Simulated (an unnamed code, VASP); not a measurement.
## One calculation of RbAsF6, two programs

```
CELL_PARAMETERS angstrom
3.80089 2.19444 2.51083
-3.80089 2.19444 2.51083
0.00000 -4.38889 2.51083
ATOMIC_POSITIONS crystal
Rb 0.50000 0.50000 0.50000
As 0.00000 0.00000 0.00000
F 0.07719 0.72675 0.78827
F 0.78827 0.07719 0.72675
F 0.27325 0.21173 0.92281
F 0.21173 0.92281 0.27325
F 0.92281 0.27325 0.21173
F 0.72675 0.78827 0.07719
```

Alike in both runs: functional PBEsol; k mesh 6 × 6 × 6; occupations gaussian, width 0.02 eV; no spin polarisation.

The unnamed code relaxed the structure, and its values are those at the end. VASP's run is a single point on that final structure, the one shown.

|  | VASP | unnamed code |
| --- | --- | --- |
| version | VASP 6.6.1 | unnamed code |
| potentials or method | VASP PAW PBE potentials, release 64 (Rb_sv, As, F) | scalar-relativistic, plane waves, PAW |
| plane-wave cutoff (eV) | 600 | 420 |
| valence electrons in the cell | 56 | 66 |

```csv
,VASP,unnamed code,unnamed code less VASP
gap on the k mesh at the Fermi level (eV),5.36,5.41,+0.050
least direct gap on the mesh (eV),5.36,5.41,+0.050
pressure (GPa),0.9,0.0,-0.92
rms of the force components (eV/Å),0.142,0.001,-0.1417
```

VASP's potentials were made for PBE, not for PBEsol. One of these differences is far larger than is usual between the two programs; its cause wasn't traced. VASP's potentials hold 56 valence electrons a cell and the unnamed code's 66, so a difference there can come from the potentials and not from the codes.

Cost of the runs:

- unnamed code: 51 s of wall time on 4 threads of an Arm Neoverse V1, started by `dft run input.yaml --threads 4 --pin off --max-ram 9216MiB --backend cpu --events-out ev --progress --plain --runs-dir out`.

Each time is that of a single run on a host shared with other jobs, which can slow it. The unnamed code's time covers its whole relaxation, of 13 steps. The unnamed code was a development build. These times show the scale of the cost.
